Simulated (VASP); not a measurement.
Here is a VASP 6.6.1 calculation.

Contents of INCAR:

```
SYSTEM = Fe
PREC = Accurate
ENCUT = 520
EDIFF = 1E-8
ISMEAR = -1
SIGMA = 0.08
LREAL = .False.
LASPH = .True.
NELM = 100
ALGO = Normal
ISIF = 2
LWAVE = .False.
LCHARG = .False.
GGA = PE
LEFG = .True.
NBANDS = 15
```

KPOINTS

```
regular mesh
0
Gamma
  17 17 10
  0 0 0
```

POSCAR

```
Fe
1.0
    2.4818982858      0.0000000000      0.0000000000
   -1.2409491429      2.1493869651      0.0000000000
    0.0000000000      0.0000000000      3.9172856485
Fe
2
Direct
    0.3333333333      0.6666666667      0.2500000000
    0.6666666667      0.3333333333      0.7500000000
```

Potentials or basis: VASP PAW PBE potentials, release 64 (Fe).

Run with:

```bash
$ cat potpaw_PBE.64/Fe/POTCAR > POTCAR
$ mpirun -np 1 vasp_std > vasp.out
```

(1) What does it give for the pressure?

(2) What does it give for the band gap on the k mesh?

## Answers

(1) -6.9 GPa.

(2) zero (band 8 reaches 7.42 eV, above the bottom of band 9 at 5.68 eV).

Caveat: without QUAD_EFG the Cq values of the log hold for a quadrupole moment of 1 mb, not for the nuclei; the run has no spin polarisation.

Timing: the VASP run behind this (2 atoms in its input) took 58 s on one MPI rank of AMD EPYC 7R13 (Zen 3). The host was shared with other jobs.
